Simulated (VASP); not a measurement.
Here is a VASP 6.6.1 calculation.

INCAR

```
SYSTEM = AcSe
ALGO     = Normal         ! electronic algorithm
EDIFF    = 1E-6           ! SCF threshold, eV
ENCUT    = 500            ! plane-wave cutoff, eV
GGA      = PE             ! functional
GGA_COMPAT= .FALSE.      
ISIF     = 2              ! what is computed and relaxed
ISMEAR   = 0              ! smearing method
LASPH    = .TRUE.         ! aspherical terms in the spheres
LCHARG   = .FALSE.        ! write CHGCAR
LMAXMIX  = 6              ! l up to which the mixer works
LREAL    = .FALSE.        ! projectors in reciprocal space
LWAVE    = .FALSE.        ! write WAVECAR
NBANDS   = 16             ! bands
NELM     = 200            ! most SCF steps
PREC     = Accurate       ! precision mode
SIGMA    = 0.05           ! smearing width, eV
```

The input KPOINTS:

```
k-points
0
G
  10 10 10
  0 0 0
```

Contents of POSCAR:

```
AcSe
1.0
    0.0000000000      3.2291381050      3.2291381050
    3.2291381050      0.0000000000      3.2291381050
    3.2291381050      3.2291381050      0.0000000000
Ac Se
1 1
Direct
    0.5000000000      0.5000000000      0.5000000000
    0.0000000000      0.0000000000      0.0000000000
```

Potentials or basis: VASP PAW PBE potentials, release 64 (Ac, Se).

Command:

```sh
$ cat potpaw_PBE.64/Ac/POTCAR potpaw_PBE.64/Se/POTCAR > POTCAR
$ mpirun -np 1 vasp_std > vasp.out
```

(1) Predict the pressure.

(2) Estimate the band gap on the k mesh.

Results:

(1) -3.5 GPa.

(2) zero (an odd number of electrons rules out a gap without spin polarisation).

Caveat: the cell stands under tension; spin-orbit coupling is left out, which moves the levels of the heavy elements; an odd number of electrons without spin polarisation forces a metal; a magnetic or distorted state may lie lower.

The PBE single point behind this (2 atoms in its input) needed 57 s (wall time) on one MPI rank of Intel Xeon 8259CL. The host was shared, so the time is rough.
